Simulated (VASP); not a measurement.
**CdTe: single point with PBE**

Crystal: CdTe.

```xyz
8
Lattice="0.0000 6.4100 6.4100 6.4100 0.0000 6.4100 3.2050 3.2050 0.0000" Properties=species:S:1:pos:R:3 pbc="T T T"
Cd    0.0000    0.0000    0.0000
Cd    3.2050    0.0000    3.2050
Cd    0.0000    3.2050    3.2050
Cd    3.2050    3.2050    6.4100
Te    1.6025    1.6025    1.6025
Te    4.8075    1.6025    4.8075
Te    1.6025    4.8075    4.8075
Te    4.8075    4.8075    8.0125
```

| Item | Value |
| --- | --- |
| Program | VASP 6.6.1 |
| Task | single point |
| Functional | PBE |
| Potentials or basis | VASP PAW PBE potentials, release 64 (Cd, Te) |
| Cutoff | 500 eV |
| k mesh | 2 × 2 × 4 |
| Occupations | methfessel-paxton, width 0.02 eV |
| Spin | no spin polarisation |

- Pressure: 4.6 GPa
- Band gap on the k mesh: 0.86 eV

Levels at points of the mesh, in eV from the valence-band top:
```tsv
k point	band 32	band 33	band 34	band 35	band 36	band 37	band 38	band 39	band 40	band 41
(0.00, 0.00, 0.00)	-0.83	-0.83	0.00	0.00	0.00	0.86	1.84	1.84	2.52	2.65
(0.50, 0.00, 0.00)	-1.47	-0.46	-0.46	-0.46	-0.46	2.03	2.03	2.96	2.96	4.54
(0.50, 0.50, 0.00)	-1.16	-1.16	-1.16	-0.86	-0.86	2.95	2.95	3.19	3.19	3.33
(0.00, 0.00, 0.50)	-1.99	-0.83	-0.83	-0.83	-0.83	1.84	1.84	2.52	2.52	2.65
(0.50, 0.00, 0.50)	-2.21	-1.47	-1.47	-1.47	-1.47	2.96	2.96	2.96	2.96	4.54
(0.50, 0.50, 0.50)	-2.35	-2.28	-2.28	-0.86	-0.86	3.19	3.19	4.36	4.36	4.66
```

Run time: 72 s on 1 thread of Intel(R) Xeon(R) 6975P-C (Granite Rapids), on a shared host, peak memory 0.44 GiB.

Caveat: the k points lie up to 0.42 Å⁻¹ apart; spin-orbit coupling is left out, which moves the levels of the heavy elements. A hybrid or GW would open this gap; PBE tends to underestimate it.
